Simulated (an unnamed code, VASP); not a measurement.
## Two plane-wave programs on ZrN2

```xyz
6
Lattice="-2.0937 2.0937 5.2563 2.0937 -2.0937 5.2563 2.0937 2.0937 -5.2563" Properties=species:S:1:pos:R:3 pbc="T T T"
Zr    0.0000    0.0000    0.0000
Zr    0.0000    2.0937    2.6282
N     0.0000    0.0000    8.2928
N     0.0000    0.0000    2.2198
N     0.0000    2.0937    4.8480
N     0.0000    2.0937    0.4083
```

Alike in both runs: functional r2SCAN; k mesh 12 × 12 × 12; occupations gaussian, width 0.1 eV; no spin polarisation.

The unnamed code relaxed the structure, and its values are those at the end. VASP's run is a single point on that final structure, the one shown.

|  | VASP | unnamed code |
| --- | --- | --- |
| version | VASP 6.6.1 | unnamed code |
| potentials or method | VASP PAW PBE potentials, release 64 (Zr_sv, N) | scalar-relativistic, plane waves, PAW |
| plane-wave cutoff (eV) | 520 | 500 |
| valence electrons in the cell | 44 | 44 |

|  | VASP | unnamed code | unnamed code less VASP |
| --- | --- | --- | --- |
| gap on the k mesh at the Fermi level (eV) | none | none | - |
| pressure (GPa) | 0.2 | 0.0 | -0.18 |
| rms of the force components (eV/Å) | 0.005 | 0.002 | -0.0030 |

VASP's potentials were made for PBE, not for r2SCAN. A gap of «none» marks a metal or a gap that the smearing closes. With one functional, cell and mesh, what is left measures potentials, basis and numerics.

Time and hardware:

- unnamed code: 156 s of wall time on 1 thread of an Intel Xeon 6975P-C (Granite Rapids), started by `dft run input.yaml --threads 1 --pin off --max-ram 2560MiB --backend cpu --events-out ev --progress --plain --runs-dir out`.

Each run was timed once on a shared host, so it is rough. The unnamed code's time covers its whole relaxation, of 6 steps. The unnamed code was a development build.
